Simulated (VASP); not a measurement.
A run of VASP 6.6.1:

Contents of INCAR:

```
PREC = Accurate
ENCUT = 1300
EDIFF = 1E-6
ISMEAR = 0
SIGMA = 0.05
LREAL = F
LASPH = T
NELM = 120
ALGO = Normal
ISIF = 2
LWAVE = F
LCHARG = F
NBANDS = 26
GGA_COMPAT = F
```

The input KPOINTS:

```
Automatic mesh
0
Gamma
  12 12 4
```

The input POSCAR:

```
C
1.0
    2.4314921993      0.0000000000      0.0000000000
   -1.2157460996      2.1057340137      0.0000000000
    0.0000000000      0.0000000000      8.5978723127
C
8
Direct
    0.0000000000      0.0000000000      0.0885539126
    0.0000000000      0.0000000000      0.5885539126
    0.0000000000      0.0000000000      0.4114460874
    0.0000000000      0.0000000000      0.9114460874
    0.3333333333      0.6666666667      0.1589518456
    0.6666666667      0.3333333333      0.6589518456
    0.3333333333      0.6666666667      0.3410481544
    0.6666666667      0.3333333333      0.8410481544
```

Potentials or basis: VASP PAW LDA potentials, release 64 (C_h).

Launch:

```sh
$ cat potpaw_LDA.64/C_h/POTCAR > POTCAR
$ mpirun -np 1 vasp_std > vasp.out
```

Hardware: 1 thread of AMD EPYC 7R43 64-Core Processor (Zen 3), on a shared host.

Q: How long does it take, and how much memory?

A: Wall time 5.8 min on 1 thread of AMD EPYC 7R43 64-Core Processor (Zen 3) (shared host), peak memory 0.3 GiB. Counts: scf iterations 11, k points 57.
